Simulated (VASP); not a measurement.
Crystal: Hf2Pd2Se2Br2O3.

```
CELL_PARAMETERS angstrom
7.58666 -1.70971 -1.17576
7.58666 1.70971 -1.17576
-2.02446 0.00000 13.05155
ATOMIC_POSITIONS crystal
Hf 0.94514 0.94514 0.06144
Hf 0.60628 0.60628 0.28309
Pd 0.17920 0.17920 0.50964
Pd 0.32286 0.32286 0.74307
Se 0.92232 0.92232 0.84566
Se 0.78991 0.78991 0.58800
Br 0.58645 0.58645 0.04520
Br 0.24604 0.24604 0.28651
O 0.59701 0.59701 0.42127
O 0.38554 0.38554 0.07302
O 0.03094 0.03094 0.22169
```

Base run:

```yaml
Program: VASP 6.6.1
Functional: PBEsol
Potentials_or_basis: VASP PAW PBE potentials, release 64 (Hf_pv, Pd, Se, Br, O)
Cutoff: 520 eV
k_mesh: 8 × 8 × 2
Occupations: fermi-dirac, width 0.05 eV
Spin: no spin polarisation
```

Its results: band gap on the k mesh 0.80 eV (least direct gap 0.85 eV); pressure -2.8 GPa; largest force 0.472 eV/Å.

Task: The run is repeated on the same cell with these changes: functional from PBEsol to B3LYP; k mesh from 8 × 8 × 2 to 4 × 4 × 1. What comes out?

Result: Band gap on the k mesh 2.17 eV (least direct gap 2.18 eV); pressure 0.3 GPa; largest force 0.621 eV/Å.

Several settings changed at once.

Caveats: some runs use coarse meshes; the PAW data sets were made with another functional, which shifts forces and pressure a little; spin-orbit coupling is left out, which moves the levels of the heavy elements.

A k mesh can miss the band edges.

Wall-clock times with 11 atoms in the input: PBEsol single point, 58 min on one MPI rank of virtual AMD Turin; B3LYP single point, 69 min on 4 MPI ranks of Intel Xeon Platinum 8259CL (Skylake/Cascade Lake). Launch command of the longer: `mpirun -np 4 vasp_std > vasp.out`. Each time covers all that its run computed. The hosts were shared with other jobs, which can slow a run.
